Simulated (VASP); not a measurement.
Set up this calculation in VASP 6.6.1, as the native input.

| Property | Result |
| --- | --- |
| Task | single point |
| Functional | PBE |
| Potentials or basis | VASP PAW PBE potentials, release 64 (Ga_d, P) |
| Cutoff | 500 eV |
| k mesh | 8 × 8 × 8 |
| Occupations | gaussian, width 0.02 eV |
| Spin | no spin polarisation |
| Dipole correction | no |
| Further INCAR settings | ALGO = Normal; EDIFF = 1e-06; NBANDS = 16 |

The structure of GaP lies in POSCAR:

```
GaP
1.0
    0.0000000000      2.8341032520      2.8341032520
    2.8341032520      0.0000000000      2.8341032520
    2.8341032520      2.8341032520      0.0000000000
Ga P
1 1
Direct
    0.0000000000      0.0000000000      0.0000000000
    0.2500000000      0.2500000000      0.2500000000
```

These files were run (other wordings do the same):

INCAR

```
SYSTEM = GaP
PREC = Accurate
ENCUT = 500
EDIFF = 1E-6
ISMEAR = 0
SIGMA = 0.02
LREAL = .False.
LASPH = .True.
NELM = 120
ALGO = Normal
ISIF = 2
LWAVE = .False.
LCHARG = .False.
GGA = PE
NBANDS = 16
GGA_COMPAT = .False.
```

KPOINTS

```
Automatic mesh
0
Gamma
  8 8 8
  0 0 0
```

Potentials or basis: VASP PAW PBE potentials, release 64 (Ga_d, P).

Run with:

```sh
$ cat potpaw_PBE.64/Ga_d/POTCAR potpaw_PBE.64/P/POTCAR > POTCAR
$ mpirun -np 1 vasp_std > vasp.out
```

It gave:

* Pressure: -5.5 GPa
* Band gap on the k mesh: 0.88 eV

Caveat: the cell stands under tension.

Run time: 41 s on 1 thread of Intel Xeon 8481C (shared host), peak memory 0.17 GiB.
